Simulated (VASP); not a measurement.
Here is a VASP 6.6.1 calculation.

The input INCAR:

```
SYSTEM = CsGa2
  PREC = Accurate
  ENCUT = 520
  EDIFF = 1E-6
  ISMEAR = 0
  SIGMA = 0.1
  LREAL = .False.
  LASPH = .True.
  NELM = 100
  ALGO = Fast
  ISIF = 2
  LWAVE = .False.
  LCHARG = .False.
  GGA = PE
  NBANDS = 24
```

The input KPOINTS:

```
Automatic mesh
0
Gamma
  6 6 6
  0 0 0
```

POSCAR

```
CsGa2
1.0
   -1.8545578132      1.8545578132      6.6058573817
    1.8545578132     -1.8545578132      6.6058573817
    1.8545578132      1.8545578132     -6.6058573817
Cs Ga
1 2
Direct
    0.0000000000      0.0000000000      0.0000000000
    0.3650000000      0.3650000000      0.0000000000
    0.6350000000      0.6350000000      0.0000000000
```

Potentials or basis: VASP PAW PBE potentials, release 64 (Cs_sv, Ga_d).

Run with:

```console
$ cat potpaw_PBE.64/Cs_sv/POTCAR potpaw_PBE.64/Ga_d/POTCAR > POTCAR
$ mpirun -np 1 vasp_std > vasp.out
```

(1) Estimate the largest force.

(2) What does it give for the pressure?

(3) Predict the band gap on the k mesh.

Answers

(1) 1.813 eV/Å.

(2) 6.1 GPa.

(3) zero (an odd number of electrons rules out a gap without spin polarisation).

Caveat: the cell stands under pressure; spin-orbit coupling is left out, which moves the levels of the heavy elements; forces of over 1 eV/Å act on the atoms, so gaps and moduli don't describe the material at rest.

The PBE single point behind this (3 atoms in its input) needed 4.8 min of wall time on one MPI rank of virtual AMD Turin. The host was shared, so the time is rough.
